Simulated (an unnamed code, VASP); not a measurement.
La3In: VASP beside the unnamed code

```
La In
1.0
     5.08540    0.02543    0.02543
     0.02543    5.08540    0.02543
     0.02543    0.02543    5.08540
La In
3 1
Direct
  0.00000 0.50000 0.50000
  0.50000 0.00000 0.50000
  0.50000 0.50000 0.00000
  0.00000 0.00000 0.00000
```

Change from the starting cell: equal xy, yz and zx shear strains of +1 %, crystal datasets.

Alike in both runs: task electric field gradients; functional PBEsol; k mesh 7 × 7 × 7; occupations fermi-dirac, width 0.05 eV; no spin polarisation.

|  | VASP | unnamed code |
| --- | --- | --- |
| version | VASP 6.6.1 | unnamed code |
| potentials or method | VASP PAW PBE potentials, release 64 (La, In_d), cutoff 520 eV | all-electron PAW with datasets made for the crystal, scalar-relativistic |

The unnamed code gave:

```
pressure (GPa)                                                : -2.6
traceless stress, the component that is largest in VASP (GPa) : -0.21
size of Vzz on the site where it differs most (V/Å²)          : 127.9
```

Estimate VASP's values.

pressure (GPa): -2.6; traceless stress, the component that is largest in VASP (GPa): -0.21; size of Vzz on the site where it differs most (V/Å²): 132.4.

VASP's potentials were made for PBE, not for PBEsol. The unnamed code ran all-electron here, and VASP with PAW potentials.

Neither program's run includes spin-orbit coupling.

Cost of the runs:

- unnamed code: 20 s of wall time on 1 thread of an AMD EPYC 9R45 (Zen 5), started by `dft run input.yaml --threads 1 --pin off --max-ram 4096MiB --backend cpu --events-out ev --progress --plain --runs-dir out`.

Each run was timed once on a shared host, so it is rough. A run may also have computed things that aren't shown. The unnamed code was a development build.
